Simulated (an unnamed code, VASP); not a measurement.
## Bi: VASP beside the unnamed code

Contents of POSCAR:

```
Bi
1.0
    3.5518118650      0.0000000000      0.0000000000
   -1.7759059325      3.0759593045      0.0000000000
    0.0000000000      0.0000000000     11.9087177107
Bi
4
Direct
    0.0000000000      1.0000000000      0.0000000000
    0.0000000000      1.0000000000      0.5000000000
    0.3333333333      0.6666666667      0.2500000000
    0.6666666667      0.3333333333      0.7500000000
```

INCAR.step1

```
PREC = Accurate ; ENCUT = 520
ISMEAR = -1 ; SIGMA = 0.1
LREAL = F ; LASPH = T
NELM = 60 ; NBANDS = 38
GGA = PE ; ALGO = Normal
EDIFF = 1E-4 ; LWAVE = T
LCHARG = F
```

The input INCAR.step2:

```
PREC = Accurate ; ENCUT = 520
EDIFF = 1E-6 ; ISMEAR = -1
SIGMA = 0.1 ; LREAL = F
LASPH = T ; NELM = 60
ALGO = Normal ; ISIF = 2
LWAVE = F ; LCHARG = T
METAGGA = R2SCAN ; LMIXTAU = T
LELF = T ; LVHAR = T
NBANDS = 38 ; ISTART = 1
```

File KPOINTS:

```
regular mesh
0
Gamma
  12 12 3
```

Input for the unnamed code:

```yaml
crystal:
  lattice:
    - [3.551811865, 0.0, 0.0]
    - [-1.7759059325, 3.0759593045, 0.0]
    - [0.0, 0.0, 11.9087177107]
  atoms:
    - { symbol: Bi, position: [0.0, 1.0, 0.0] }
    - { symbol: Bi, position: [0.0, 1.0, 0.5] }
    - { symbol: Bi, position: [0.3333333333, 0.6666666667, 0.25] }
    - { symbol: Bi, position: [0.6666666667, 0.3333333333, 0.75] }
hamiltonian:
  xc: r2scan
  pseudopotentials:
    kind: paw
    paw:
      Bi: "pseudopotentials/Bi.paw"
basis:
  ecutwfc: 500
  fft_grid_basis: typed
kpoints:
  mp_grid: { grid: [12, 12, 3], shift: [0, 0, 0] }
magnetization:
  spin_polarized: false
scf:
  occupations: { method: fermi_dirac, width: 0.1 }
  lower_state_search: "off"
output:
  stress: true
  write_density: true
  write_potential: true
  elf: true
  volumetric_format: npy
```

Alike in both runs: task single point; functional r2SCAN; k mesh 12 × 12 × 3; occupations fermi-dirac, width 0.1 eV; no spin polarisation.

|  | VASP | unnamed code |
| --- | --- | --- |
| version | VASP 6.6.1 | unnamed code |
| potentials or method | VASP PAW PBE potentials, release 64 (Bi_d) | plane waves (500 eV) with PAW, scalar-relativistic |
| plane-wave cutoff (eV) | 520 | 500 |
| valence electrons in the cell | 60 | 60 |

```csv
,VASP,unnamed code,unnamed code less VASP
pressure (GPa),-2.1,-2.1,+0.04
"traceless stress, the component that is largest in VASP (GPa)",0.27,0.27,-0.003
```

VASP's potentials were made for PBE, not for r2SCAN.

Spin-orbit coupling is off throughout.

Run times:

- unnamed code: 37 s of wall time on 1 thread of an Intel Xeon Platinum 8259CL (Skylake/Cascade Lake), started by `dft run input.yaml --threads 1 --pin off --max-ram 3584MiB --backend cpu --events-out ev --progress --plain --runs-dir out`.

Each time is that of a single run on a shared host, so it is rough. A time includes anything else that the run computed. The unnamed code was a development build.
